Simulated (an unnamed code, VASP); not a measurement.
ZrC: VASP beside the unnamed code

```
Zr C
1.0
     0.00000    2.35578    2.35578
     2.35578    0.00000    2.35578
     2.35578    2.35578    0.00000
Zr C
1 1
Direct
  0.00000 0.00000 0.00000
  0.50000 0.50000 0.50000
```

Alike in both runs: task single point; functional r2SCAN; k mesh 16 × 16 × 16; occupations gaussian, width 0.1 eV; no spin polarisation.

|  | VASP | unnamed code |
| --- | --- | --- |
| version | VASP 6.6.1 | unnamed code |
| potentials or method | VASP PAW PBE potentials, release 64 (Zr_sv, C) | scalar-relativistic, plane waves, PAW |
| plane-wave cutoff (eV) | 520 | 500 |
| valence electrons in the cell | 16 | 16 |

VASP gave:

- gap on the k mesh at the Fermi level (eV): none
- pressure (GPa): 0.2

Problem. What did the unnamed code give for the same quantities?

Solution. gap on the k mesh at the Fermi level (eV): none; pressure (GPa): 0.0.

VASP's potentials were made for PBE, not for r2SCAN. A gap of «none» marks a metal or a gap that the smearing closes.

Cost of the runs:

|  | VASP | unnamed code |
| --- | --- | --- |
| wall time | not given | 2.9 s |
| run on | 1 core | 4 threads |
| processor | AMD EPYC 9R45 (Zen 5) | Arm Neoverse V2 |
| launch command | `mpirun -np 1 vasp_std > vasp.out` | `dft run input.yaml --threads 4 --pin off --max-ram 10240MiB --backend cpu --events-out ev --progress --plain --runs-dir out` |

Each run was timed once on a shared host, so it is rough. A run may also have computed things that aren't shown. The unnamed code was a development build.
